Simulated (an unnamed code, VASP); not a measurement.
Two plane-wave programs on WSe2

```xyz
3
Lattice="3.2605 0.0000 0.0000 -1.6302 2.8236 0.0000 0.0000 0.0000 24.4800" Properties=species:S:1:pos:R:3 pbc="T T T"
Se    1.6302    0.9412    7.5543
Se    1.6302    0.9412   10.8798
W     0.0000    1.8824    9.2149
```

Alike in both runs: task single point; functional LDA; k mesh 12 × 12 × 1; occupations gaussian, width 0.04 eV; no spin polarisation.

|  | VASP | unnamed code |
| --- | --- | --- |
| version | VASP 6.6.1 | unnamed code |
| potentials or method | VASP PAW LDA potentials, release 64 (Se, W_sv), cutoff 400 eV | scalar-relativistic, plane waves, PAW |
| valence electrons in the cell | 26 | 46 |

The unnamed code gave:

```
gap on the k mesh at the Fermi level (eV) : 1.70
least direct gap on the mesh (eV)         : 1.70
rms of the force components (eV/Å)        : 0.036
```

Problem. What did VASP give for the same quantities?

Solution. gap on the k mesh at the Fermi level (eV): 1.70; least direct gap on the mesh (eV): 1.70; rms of the force components (eV/Å): 0.035.

LDA's correlation is that of Perdew and Zunger in VASP and of Perdew and Wang (1992) in the unnamed code. VASP's potentials hold 26 valence electrons a cell and the unnamed code's 46, so a difference there can come from the potentials and not from the codes.

Spin-orbit coupling is off throughout.

Cost of the runs:

- unnamed code: 5 s of wall time on 2 threads of an Intel Xeon Platinum 8559C (Emerald Rapids), started by `dft run input.yaml --threads 2 --pin off --max-ram 5120MiB --backend cpu --events-out ev --progress --plain --runs-dir out`.

Each run was timed once on a shared host, so it is rough. A time includes anything else that the run computed. The unnamed code was a development build.
